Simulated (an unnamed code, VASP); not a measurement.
## Two plane-wave programs on RbCl

File INCAR:

```
SYSTEM = RbCl
PREC = Accurate ; ENCUT = 500
EDIFF = 1E-7 ; ISMEAR = 0
SIGMA = 0.02 ; LREAL = .FALSE.
LASPH = .TRUE. ; NELM = 120
ALGO = Normal ; ISIF = 3
LWAVE = .FALSE. ; LCHARG = .FALSE.
GGA = PE ; IVDW = 12
IBRION = 2 ; NSW = 100
EDIFFG = -0.01 ; GGA_COMPAT = .FALSE.
NELMIN = 4
```

Contents of KPOINTS:

```
regular mesh
0
G
  6 6 6
  0 0 0
```

POSCAR

```
RbCl
1.0
    0.0000000000      3.3087072400      3.3087072400
    3.3087072400      0.0000000000      3.3087072400
    3.3087072400      3.3087072400      0.0000000000
Rb Cl
1 1
Direct
    0.0000000000      0.0000000000      0.0000000000
    0.5000000000      0.5000000000      0.5000000000
```

Input for the unnamed code:

```yaml
crystal:
  lattice:
    - [0.0, 3.30870724, 3.30870724]
    - [3.30870724, 0.0, 3.30870724]
    - [3.30870724, 3.30870724, 0.0]
  atoms:
    - { symbol: Rb, position: [0.0, 0.0, 0.0] }
    - { symbol: Cl, position: [0.5, 0.5, 0.5] }
basis:
  ecutwfc: 420
kpoints:
  mp_grid: { grid: [6, 6, 6] }
hamiltonian:
  xc: pbe
  dispersion: d3bj
scf:
  occupations: { method: gaussian, width: 0.02 }
output:
  forces: true
  stress: true
  eigenvalues: true
  write_density: true
  write_potential: true
  elf: true
  volumetric_format: npy
relax:
  adjacent_minimum: "off"
  f_tol: 0.01
  max_steps: 80
  cell: { stress_tol: 0.05 }
```

Alike in both runs: task relaxation of cell and atoms; functional PBE; dispersion D3(BJ); k mesh 6 × 6 × 6; occupations gaussian, width 0.02 eV; no spin polarisation.

|  | VASP | unnamed code |
| --- | --- | --- |
| version | VASP 6.6.1 | unnamed code |
| potentials or method | VASP PAW PBE potentials, release 64 (Rb_sv, Cl) | scalar-relativistic, plane waves, PAW |
| plane-wave cutoff (eV) | 500 | 420 |
| valence electrons in the cell | 16 | 16 |

|  | VASP | unnamed code | unnamed code less VASP |
| --- | --- | --- | --- |
| gap on the k mesh at the Fermi level, each at its own relaxed structure (eV) | 4.99 | 4.99 | +0.005 |
| relaxed volume (Å³/atom) | 35.75 | 35.73 | -0.020 |
| relaxed length of the cell vector where the two differ most in proportion (Å) | 4.659 | 4.658 | -0.0009 |

Run times:

- unnamed code: 4.4 s of wall time on 1 thread of an Intel Xeon Platinum 8259CL (Skylake/Cascade Lake), started by `dft run input.yaml --threads 1 --pin off --max-ram 2048MiB --backend cpu --events-out ev --progress --plain --runs-dir out`.

Each run was timed once on a host shared with other jobs, which can slow it. The unnamed code's time covers its whole relaxation, of 4 steps. The unnamed code was a development build.
